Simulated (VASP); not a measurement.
# Si3Ge3N8 (P-6) in VASP: single point with PBE

Aim: the single point of Si3Ge3N8 with PBE.

All numbers are computed with VASP 6.6.1; they aren't measurements. Logs are shortened: lines on timing, memory, paths and dates and some standing lists are left out, and cuts for length are marked.

### Step 1. The cell of the first run

It takes space group P-6 (No. 174, hexagonal). Conventional cell: a = 7.821 Å, b = 7.821 Å, c = 2.990 Å, α = 90.00°, β = 90.00°, γ = 120.00°. Ge (site symmetry m) has 4 N at 1.82 to 1.85 Å within 2.4 Å. Within 2.3 Å of Si (site symmetry m) lie 4 N at 1.73 to 1.75 Å. Within 2.4 Å of N (site symmetry -6) lie 3 Ge at 1.83 Å. N (site symmetry -6) has 3 Si at 1.73 Å within 2.3 Å. N (site symmetry m) has 2 Si at 1.75 Å and 1 Ge at 1.85 Å within 2.3 Å. Within 2.3 Å of N (site symmetry m) lie 1 Si at 1.73 Å and 2 Ge at 1.82 Å.

### Step 2. Single point, PBE

INCAR

```
ALGO     = Normal         # electronic algorithm
EDIFF    = 1E-7           # SCF threshold, eV
ENCUT    = 520            # plane-wave cutoff, eV
GGA      = PE             # functional
ISIF     = 2              # what is computed and relaxed
ISMEAR   = -1             # smearing method
LASPH    = T              # aspherical terms in the spheres
LCHARG   = T              # write CHGCAR
LELF     = T              # ELF
LREAL    = F              # projectors in reciprocal space
LVHAR    = T            
LWAVE    = F              # write WAVECAR
NBANDS   = 60             # bands
NELM     = 60             # most SCF steps
PREC     = Accurate       # precision mode
SIGMA    = 0.02           # smearing width, eV
```

KPOINTS

```
k-points
0
Gamma
  6 6 8
```

POSCAR

```
Si3Ge3N8
1.0
    7.8205132317      0.0000000000      0.0000000000
   -3.9102566159      6.7727631293      0.0000000000
    0.0000000000      0.0000000000      2.9901686613
Ge Si N
3 3 8
Direct
    0.2285507797      0.8294617145      0.5000000000
    0.1705382855      0.3990890652      0.5000000000
    0.6009109348      0.7714492203      0.5000000000
    0.4131326549      0.2374198758      0.0000000000
    0.8242872209      0.5868673451      0.0000000000
    0.7625801242      0.1757127791      0.0000000000
    0.3333333333      0.6666666667      0.5000000000
    0.6666666667      0.3333333333      0.0000000000
    0.9593780574      0.6548290965      0.5000000000
    0.2976273534      0.9823515488      0.0000000000
    0.6847241954      0.7023726466      0.0000000000
    0.3451709035      0.3045489609      0.5000000000
    0.0176484512      0.3152758046      0.0000000000
    0.6954510391      0.0406219426      0.5000000000
```

Potentials or basis: VASP PAW PBE potentials, release 64 (Ge_d, Si, N).

On the command line:

```sh
cat potpaw_PBE.64/Ge_d/POTCAR potpaw_PBE.64/Si/POTCAR potpaw_PBE.64/N/POTCAR > POTCAR
mpirun -np 1 vasp_std > vasp.out
```

OUTCAR:

```text
EDIFF = 1E-7
   ENCUT = 520
   GGA = PE
   ISIF = 2
   ISMEAR = -1
   LASPH = T
   LREAL = F
   NELM = 60
   PREC = Accurate

 ion  position               nearest neighbor table
   1  0.229  0.829  0.500-  10 1.82  10 1.82   7 1.83   9 1.85
   2  0.171  0.399  0.500-  13 1.82  13 1.82   7 1.83  12 1.85
   3  0.601  0.771  0.500-  11 1.82  11 1.82   7 1.83  14 1.85
   4  0.413  0.237  0.000-  10 1.73   8 1.73  12 1.75  12 1.75   5 3.00   6 3.00
   5  0.824  0.587  0.000-  11 1.73   8 1.73   9 1.75   9 1.75   4 3.00   6 3.00
   6  0.763  0.176  0.000-  13 1.73   8 1.73  14 1.75  14 1.75   4 3.00   5 3.00
   7  0.333  0.667  0.500-   1 1.83   2 1.83   3 1.83
   8  0.667  0.333  0.000-   6 1.73   5 1.73   4 1.73
   9  0.959  0.655  0.500-   5 1.75   5 1.75   1 1.85
  10  0.298  0.982  0.000-   4 1.73   1 1.82   1 1.82
  11  0.685  0.702  0.000-   5 1.73   3 1.82   3 1.82
  12  0.345  0.305  0.500-   4 1.75   4 1.75   2 1.85
  13  0.018  0.315  0.000-   6 1.73   2 1.82   2 1.82
  14  0.695  0.041  0.500-   6 1.75   6 1.75   3 1.85

  LATTYP: Found a hexagonal cell.
 ALAT       =     7.8205132317
 C/A-ratio  =     0.3823494153

  Lattice vectors:

 A1 = (   7.8205132317,   0.0000000000,   0.0000000000)
 A2 = (  -3.9102566159,   6.7727631293,   0.0000000000)
 A3 = (   0.0000000000,   0.0000000000,   2.9901686613)

Analysis of symmetry for initial positions (statically):
=====================================================================
 Subroutine PRICEL returns:
 Original cell was already a primitive cell.

 Routine SETGRP: Setting up the symmetry group for a
 hexagonal supercell.

 Subroutine GETGRP returns: Found  6 space group operations
 (whereof  6 operations were pure point group operations)
 out of a pool of 24 trial point group operations.

The static configuration has the point symmetry C_3h.

Analysis of symmetry for dynamics (positions and initial velocities):
=====================================================================
 Subroutine PRICEL returns:
 Original cell was already a primitive cell.

 Routine SETGRP: Setting up the symmetry group for a
 hexagonal supercell.

 Subroutine GETGRP returns: Found  6 space group operations
 (whereof  6 operations were pure point group operations)
 out of a pool of 24 trial point group operations.

The dynamic configuration has the point symmetry C_3h.

 Subroutine INISYM returns: Found  6 space group operations
 (whereof  6 operations are pure point group operations),
 and found     1 'primitive' translations

----------------------------------------------------------------------------------------

                                     Primitive cell

  volume of cell :     158.3787

  direct lattice vectors                    reciprocal lattice vectors
     7.820513232  0.000000000  0.000000000     0.127868846  0.073825113  0.000000000
    -3.910256616  6.772763129  0.000000000     0.000000000  0.147650225  0.000000000
     0.000000000  0.000000000  2.990168661     0.000000000  0.000000000  0.334429296

  length of vectors
     7.820513232  7.820513232  2.990168661     0.147650225  0.147650225  0.334429296

  position of ions in fractional coordinates (direct lattice)
     0.228550780  0.829461714  0.500000000
     0.170538286  0.399089065  0.500000000
     0.600910935  0.771449220  0.500000000
     0.413132655  0.237419876  0.000000000
     0.824287221  0.586867345  0.000000000
     0.762580124  0.175712779  0.000000000
     0.333333333  0.666666667  0.500000000
     0.666666667  0.333333333  0.000000000
     0.959378057  0.654829097  0.500000000
     0.297627353  0.982351549  0.000000000
     0.684724195  0.702372647  0.000000000
     0.345170903  0.304548961  0.500000000
     0.017648451  0.315275805  0.000000000
     0.695451039  0.040621943  0.500000000

  ion indices of the primitive-cell ions
   primitive index   ion index
                 1           1
                 2           2
                 3           3
                 4           4
                 5           5
                 6           6
                 7           7
                 8           8
                 9           9
                10          10
                11          11
                12          12
                13          13
                14          14

----------------------------------------------------------------------------------------

 KPOINTS: k-points

Automatic generation of k-mesh.
 Grid dimensions read from file:
 generate k-points for:    6    6    8

 Generating k-lattice:

  Cartesian coordinates                     Fractional coordinates (reciprocal lattice)
     0.021311474  0.012304185  0.000000000     0.166666667 -0.000000000  0.000000000
     0.000000000  0.024608371  0.000000000     0.000000000  0.166666667  0.000000000
     0.000000000  0.000000000  0.041803662     0.000000000  0.000000000  0.125000000

  Length of vectors
     0.024608371  0.024608371  0.041803662

  Shift w.r.t. Gamma in fractional coordinates (k-lattice)
     0.000000000  0.000000000  0.000000000

 Subroutine IBZKPT returns following result:
 ===========================================

 Found     40 irreducible k-points:

 Following reciprocal coordinates:
            Coordinates               Weight
  0.000000  0.000000  0.000000      1.000000
  0.166667  0.000000  0.000000      6.000000
  0.333333  0.000000  0.000000      6.000000
  0.500000  0.000000  0.000000      3.000000
  0.166667  0.166667  0.000000      6.000000
  0.333333  0.166667  0.000000      6.000000
[... 16 lines left out ...]
 -0.333333  0.500000 -0.250000     12.000000
  0.333333  0.333333  0.250000      4.000000
 [... further k-points ...]
   k-points           NKPTS =     40   k-points in BZ     NKDIM =     40   number of bands    NBANDS=     60
   number of dos      NEDOS =    301   number of ions     NIONS =     14
   total plane-waves  NPLWV =  86400
   dimension x,y,z NGX =    60 NGY =   60 NGZ =   24
   dimension x,y,z NGXF=   120 NGYF=  120 NGZF=   48
   ions per type =               3   3   8
   NGX,Y,Z   is equivalent  to a cutoff of  12.75, 12.75, 13.34 a.u.
   NGXF,Y,Z  is equivalent  to a cutoff of  25.51, 25.51, 26.69 a.u.
 SYSTEM =  unknown system
   PREC   = accura    normal or accurate (medium, high low for compatibility)
   ISTART =      0    job   : 0-new  1-cont  2-samecut
   ICHARG =      2    charge: 1-file 2-atom 10-const
   ISPIN  =      1    spin polarized calculation?
   LNONCOLLINEAR =      F non collinear calculations
   LSORBIT =      F    spin-orbit coupling
   LASPH  =      T    aspherical Exc in radial PAW
   ENCUT  =  520.0 eV  38.22 Ry    6.18 a.u.  14.54 14.54  5.56*2*pi/ulx,y,z
   NELM   =     60;   NELMIN=  2; NELMDL= -5     # of ELM steps
   EDIFF  = 0.1E-06   stopping-criterion for ELM
   LREAL  =      F    real-space projection
   EDIFFG = 0.1E-05   stopping-criterion for IOM
   NSW    =      0    number of steps for IOM
   IBRION =     -1    ionic relax: 0-MD 1-quasi-New 2-CG
   NFREE  =      0    steps in history (QN), initial steepest desc. (CG)
   ISIF   =      2    stress and relaxation
   ISYM   =      2    0-nonsym 1-usesym 2-fastsym
   POTIM  = 0.5000    time-step for ionic-motion
   TEBEG  =    0.0;   TEEND  =   0.0 temperature during run
   PSTRESS=    0.0 pullay stress
   NELECT =      94.0000    total number of electrons
   NUPDOWN=      -1.0000    fix difference up-down
   EMIN   =  10.00;   EMAX   =-10.00  energy-range for DOS
   EFERMI =   0.00;   METHOD = LEGACY
   ISMEAR =    -1;   SIGMA  =   0.02  broadening in eV -4-tet -1-fermi 0-gaus
   EFERMI_NEDOS =   21; number of points for ismear=-14 and -15
   IALGO  =     38    algorithm
   IMIX   =      4    mixing-type and parameters
     AMIX     =   0.40;   BMIX     =  1.00
     AMIX_MAG =   1.60;   BMIX_MAG =  1.00
  volume/ion in A,a.u.               =      11.31        76.34
  Fermi-wavevector in a.u.,A,eV,Ry     =   1.375789  2.599864 25.753045  1.892795
  Thomas-Fermi vector in A             =   2.501093
   LORBIT       =      0    0 simple, 1 ext, 2 COOP (PROOUT), +10 PAW based schemes
   GGA     = PE    functional components
   LHFCALC =     F    Hartree Fock is set to
   AEXX    =    0.0000 exact exchange contribution
   IVDW    =     0    specifies the selected vdW correction
   LEPSILON=     F    determine dielectric tensor
   LRPA    =     F    only Hartree local field effects (RPA)
 non-spin polarized calculation
  energy-cutoff  :      520.00
  volume of cell :      158.38
 maximum number of plane-waves:      4325
 NGX is ok and might be reduce to    60
   NGX = 29   NGY = 29   NGZ = 11

 number of electron      94.0000004 magnetization

 Free energy of the ion-electron system (eV)
  ---------------------------------------------------
  ext. energy  EPLUGINS =         0.00000000
  ---------------------------------------------------
  free energy    TOTEN  =      -104.18817893 eV

  energy without entropy =     -104.18817893  energy(sigma->0) =     -104.18817893

 E-fermi :   6.4856     XC(G=0): -10.8706

 val. band max:        5.9547939030   @ k =   0.3333   0.3333   0.0000
 cond. band min:       9.2395381805   @ k =   0.0000   0.0000   0.0000
 fundamental gap:      3.2847442776
 Fermi energy:         6.4855846112

 k-point     1 :       0.0000    0.0000    0.0000
  band No.  band energies     occupation
      1     -18.5698      2.00000
      2     -18.5433      2.00000
      3     -18.5433      2.00000
      4     -18.4866      2.00000
      5     -18.4105      2.00000
      6     -18.4093      2.00000
[... 1477 lines left out ...]
     58      13.7028      0.00000
     59      13.9368      0.00000

 [... further k-points ...]

 [bands above 59 left out]

------------------------ aborting loop because EDIFF is reached ----------------------------------------

  FORCE on cell =-STRESS in cart. coord.  units (eV):
  Direction    XX          YY          ZZ          XY          YZ          ZX
  --------------------------------------------------------------------------------------
  -------------------------------------------------------------------------------------
  Total        5.4330772      5.4330772      5.7402439     -0.0000001      0.0000000      0.0000000
  in kB       54.9616329     54.9616329     58.0689673     -0.0000012      0.0000000      0.0000000
  external PRESSURE =      55.9974110 kB  Pullay stress =       0.0000000 kB

 VOLUME and BASIS-vectors are now :
 -----------------------------------------------------------------------------
  energy-cutoff  :      520.00
  volume of cell :      158.38
      direct lattice vectors                 reciprocal lattice vectors
     7.820513232  0.000000000  0.000000000     0.127868846  0.073825113  0.000000000
    -3.910256616  6.772763129  0.000000000     0.000000000  0.147650225  0.000000000
     0.000000000  0.000000000  2.990168661     0.000000000  0.000000000  0.334429296

 POSITION                                       TOTAL-FORCE (eV/Angst)
 -----------------------------------------------------------------------------------
     -1.45602      5.61775      1.49508         0.011907      0.046803      0.000000
     -0.22684      2.70294      1.49508        -0.046486     -0.013090      0.000000
      1.68287      5.22484      1.49508         0.034579     -0.033713      0.000000
      2.30254      1.60799      0.00000        -0.024618      0.039472      0.000000
      4.15155      3.97471      0.00000         0.046493      0.001584      0.000000
      5.27669      1.19006      0.00000        -0.021875     -0.041056      0.000000
     -0.00000      4.51518      1.49508        -0.000000      0.000000      0.000000
      3.91026      2.25759      0.00000        -0.000000      0.000000      0.000000
      4.94228      4.43500      1.49508        -0.031703     -0.049697     -0.000000
     -1.51365      6.65323      0.00000        -0.033945      0.123578      0.000000
      2.60844      4.75700      0.00000         0.123994     -0.032392      0.000000
      1.50855      2.06264      1.49508         0.058890     -0.002607     -0.000000
     -1.09479      2.13529      0.00000        -0.090049     -0.091186      0.000000
      5.27994      0.27512      1.49508        -0.027187      0.052304      0.000000
 -----------------------------------------------------------------------------------
    total drift:                               -0.000001      0.000003      0.000001

  FREE ENERGIE OF THE ION-ELECTRON SYSTEM (eV)
  ---------------------------------------------------
  free  energy   TOTEN  =      -104.1881789299 eV

  energy  without entropy=     -104.1881789299  energy(sigma->0) =     -104.18817893
```

Wall time 7 min (1 thread of Intel Xeon Platinum 8488C (Sapphire Rapids), shared host); peak memory 0.44 GiB.

What came out:

* Free energy: -104.1882 eV
* Pressure: 5.6 GPa
* Largest force: 0.128 eV/Å
* Band gap on the k mesh: 3.28 eV

Forces in eV/Å, atoms in the order of the input:
```
Ge   0.012  0.047  0.000
Ge  -0.046 -0.013  0.000
Ge   0.035 -0.034  0.000
Si  -0.025  0.039  0.000
Si   0.046  0.002  0.000
Si  -0.022 -0.041  0.000
N    0.000  0.000  0.000
N    0.000  0.000  0.000
N   -0.032 -0.050  0.000
N   -0.034  0.124  0.000
N    0.124 -0.032  0.000
N    0.059 -0.003  0.000
N   -0.090 -0.091  0.000
N   -0.027  0.052  0.000
```

Caveat: the cell stands under pressure.
